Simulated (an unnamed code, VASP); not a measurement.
**One calculation of HfB2, two programs**

```
Hf B
1.0
     3.14000    0.00000    0.00000
    -1.57000    2.71932    0.00000
     0.00000    0.00000    3.48000
Hf B
1 2
Direct
  0.00000 0.00000 0.00000
  0.66667 0.33333 0.50000
  0.33333 0.66667 0.50000
```

Alike in both runs: task relaxation of cell and atoms; functional LDA; k mesh 10 × 10 × 8; occupations methfessel-paxton of order 1, width 0.1 eV; no spin polarisation; Hubbard terms Hf d U = 7.0 eV.

|  | VASP | unnamed code |
| --- | --- | --- |
| version | VASP 6.6.1 | unnamed code |
| potentials or method | VASP PAW LDA potentials, release 64 (Hf_pv, B) | JTH PAW LDA |
| plane-wave cutoff (eV) | 600 | 1230 |
| valence electrons in the cell | 16 | 18 |

|  | VASP | unnamed code | unnamed code less VASP |
| --- | --- | --- | --- |
| relaxed volume (Å³/atom) | 10.34 | 9.82 | -0.513 |
| relaxed length of the cell vector where the two differ most in proportion (Å) | 3.582 | 3.515 | -0.0676 |

LDA's correlation is that of Perdew and Zunger in VASP and of Perdew and Wang (1992) in the unnamed code. The programs project onto different local orbitals, so the same U acts differently, and such runs can settle in different states. VASP's potentials hold 16 valence electrons a cell and the unnamed code's 18, so a difference there can come from the potentials and not from the codes.

Spin-orbit coupling is off throughout. Noted on the unnamed code's run: the plane-wave basis is chosen anew once the cell has moved, so the energies of steps on either side of that aren't comparable.

How long it took:

|  | VASP | unnamed code |
| --- | --- | --- |
| wall time | not given | 20 s |
| run on | 1 core | 2 threads |
| processor | Intel Xeon Platinum 8259CL (Skylake/Cascade Lake) | Arm Neoverse V1 |
| launch command | `mpirun -np 1 vasp_std > vasp.out` | `dft run input.yaml --threads 2 --pin off --max-ram 5120MiB --backend cpu --events-out ev --progress --plain --runs-dir out` |

Each run was timed once on a host shared with other jobs, which can slow it. The unnamed code's time covers its whole relaxation, of 5 steps. The unnamed code was a development build. These times show the scale of the cost.
